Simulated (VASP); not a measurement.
Wanted: the native input for a VASP 6.6.1 run.

| Quantity | Value |
| --- | --- |
| Task | single point |
| Functional | PBE |
| Dispersion | D3(BJ) |
| Potentials or basis | VASP PAW PBE potentials, release 64 (Be, H) |
| Cutoff | 520 eV |
| k mesh | 4 × 4 × 3 |
| Occupations | fermi-dirac, width 0.05 eV |
| Spin | no spin polarisation |
| Dipole correction | no |
| Further INCAR settings | LREAL = Auto; ALGO = Normal; EDIFF = 1e-07; NBANDS = 30 |

The structure of Be16H (a cell with a defect) lies in POSCAR:

```
Be16H
1.0
   -2.2900000000     -3.9663960000      0.0000000000
    3.4350000000     -1.9831980000      0.0000000000
    0.0000000000      0.0000000000      7.1768600000
Be H
16 1
Direct
    0.7695103420      0.4867477971     -0.0017556424
    0.5180129216      0.3251090511      0.2633045649
    0.7283252864      0.5383595068      0.4936978010
    0.5082908043      0.3109711621      0.7453538177
    0.4906439239      0.0076199667     -0.0124845685
    0.2594826332      0.8516492664      0.2319816744
    0.4886000049     -0.0031167362      0.4958993209
    0.2496810057      0.8068615729      0.7584375340
    0.2539949881      0.5140461493      0.0080257940
    0.0174837937      0.3484535335      0.2415123048
    0.2748609178      0.4833570602      0.5185554685
   -0.0001516713      0.3237707926      0.7395992119
   -0.0221482327      0.0303291258     -0.0077749879
    0.7109807969      0.7914835589      0.2503880527
   -0.0041893803     -0.0225309115      0.4924437707
    0.6989162476      0.7990737138      0.7419400685
   -0.0421639673      0.7142196550      0.3819358327
```

One way to write it, as run:

INCAR

```
  PREC = Accurate
  ENCUT = 520
  EDIFF = 1E-7
  ISMEAR = -1
  SIGMA = 0.05
  LREAL = Auto
  LASPH = True
  NELM = 80
  ALGO = Normal
  ISIF = 2
  LWAVE = False
  LCHARG = False
  GGA = PE
  IVDW = 12
  NBANDS = 30
```

KPOINTS

```
regular mesh
0
Gamma
  4 4 3
```

Potentials or basis: VASP PAW PBE potentials, release 64 (Be, H).

The run is started by

```console
$ cat potpaw_PBE.64/Be/POTCAR potpaw_PBE.64/H/POTCAR > POTCAR
$ mpirun -np 1 vasp_std > vasp.out
```

Results of the run:

```yaml
Pressure: -3.5 GPa
Largest_force: 2.258 eV/Å
Band_gap_on_the_k_mesh: zero (an odd number of electrons rules out a gap without spin polarisation)
Dispersion_energy_per_atom: -0.336 eV
```

Caveat: the k points lie up to 0.40 Å⁻¹ apart, too coarse for converged energies and pressures of a metal.

It took 120 s on 1 thread of Intel(R) Xeon(R) Processor (Emerald Rapids), with other jobs on the host, peak memory 0.27 GiB.
